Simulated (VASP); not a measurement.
A run of VASP 6.6.1 is set up as follows.

File INCAR:

```
SYSTEM = Ca
PREC     = Accurate       ! precision mode
ENCUT    = 520            ! plane-wave cutoff, eV
EDIFF    = 1E-7           ! SCF threshold, eV
ISMEAR   = -1             ! smearing method
SIGMA    = 0.08           ! smearing width, eV
LREAL    = .FALSE.        ! projectors in reciprocal space
LASPH    = .TRUE.         ! aspherical terms in the spheres
NELM     = 80             ! most SCF steps
ALGO     = Normal         ! electronic algorithm
ISIF     = 2              ! what is computed and relaxed
LWAVE    = .FALSE.        ! write WAVECAR
LCHARG   = .FALSE.        ! write CHGCAR
NBANDS   = 11             ! bands
```

The input KPOINTS:

```
regular mesh
0
G
  13 13 13
  0 0 0
```

The input POSCAR:

```
Ca
1.0
    2.7686166755      0.0000000000      0.0000000000
    0.0000000000      2.7686166755      0.0000000000
    0.0000000000      0.0000000000      2.7686166755
Ca
1
Direct
    0.0000000000      0.0000000000      0.0000000000
```

Potentials or basis: VASP PAW LDA potentials, release 64 (Ca_sv).

Launch:

```bash
$ cat potpaw_LDA.64/Ca_sv/POTCAR > POTCAR
$ mpirun -np 1 vasp_std > vasp.out
```

(1) What does it give for the pressure?

Results:

(1) 20.3 GPa.

Caveat: the cell stands under pressure.

Run time: the LDA single point behind this needed 20 s (wall time) on one MPI rank of Intel Xeon 8259CL. The host was shared with other jobs.
